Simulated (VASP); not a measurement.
Y3Ge:

```
Y Ge
1.0
    -2.26539    2.26539    5.19702
     2.26539   -2.26539    5.19702
     2.26539    2.26539   -5.19702
Y Ge
3 1
Direct
  0.50000 0.50000 0.00000
  0.25000 0.75000 0.50000
  0.75000 0.25000 0.50000
  0.00000 0.00000 0.00000
```

Base run:

| Property | Result |
| --- | --- |
| Program | VASP 6.6.1 |
| Functional | r2SCAN |
| Potentials or basis | VASP PAW PBE potentials, release 64 (Y_sv, Ge_d) |
| Cutoff | 520 eV |
| k mesh | 5 × 5 × 5 |
| Occupations | fermi-dirac, width 0.05 eV |
| Spin | no spin polarisation |

Its results: band gap on the k mesh zero (an odd number of electrons rules out a gap without spin polarisation); pressure -0.4 GPa.

Q: After a change of settings the same cell gave: band gap on the k mesh zero (an odd number of electrons rules out a gap without spin polarisation); pressure -4.8 GPa. Which change was it?
A. functional from r2SCAN to revPBE; further incar settings from ALGO = Normal; EDIFF = 1e-06; NBANDS = 32 to ALGO = Fast; EDIFF = 1e-06; NBANDS = 32
B. functional from r2SCAN to LDA; potentials or basis from VASP PAW PBE potentials, release 64 (Y_sv, Ge_d) to VASP PAW LDA potentials, release 64 (Y_sv, Ge_d)
C. functional from r2SCAN to RPBE; further incar settings from ALGO = Normal; EDIFF = 1e-06; NBANDS = 32 to ALGO = Fast; EDIFF = 1e-06; NBANDS = 32
D. functional from r2SCAN to BLYP; further incar settings from ALGO = Normal; EDIFF = 1e-06; NBANDS = 32 to ALGO = Fast; EDIFF = 1e-06; NBANDS = 32

A: B.

Caveats: the PAW data sets were made with another functional, which shifts forces and pressure a little (at least some runs); the cell stands under tension (at least some runs).

Run times: 6 timed runs behind this (inputs of 4 atoms) took 2.1 to 13 min of wall time each (median 8.8 min), on one MPI rank of virtual AMD Turin. Of these: LDA single point, 2.1 min; revPBE single point, 8.2 min; RPBE single point, 9.3 min; r2SCAN single point, 9.6 min; BLYP single point, 13 min. Launch command: `mpirun -np 1 vasp_std > vasp.out`. This isn't a like-for-like benchmark. The hosts were shared with other jobs, which can slow a run.
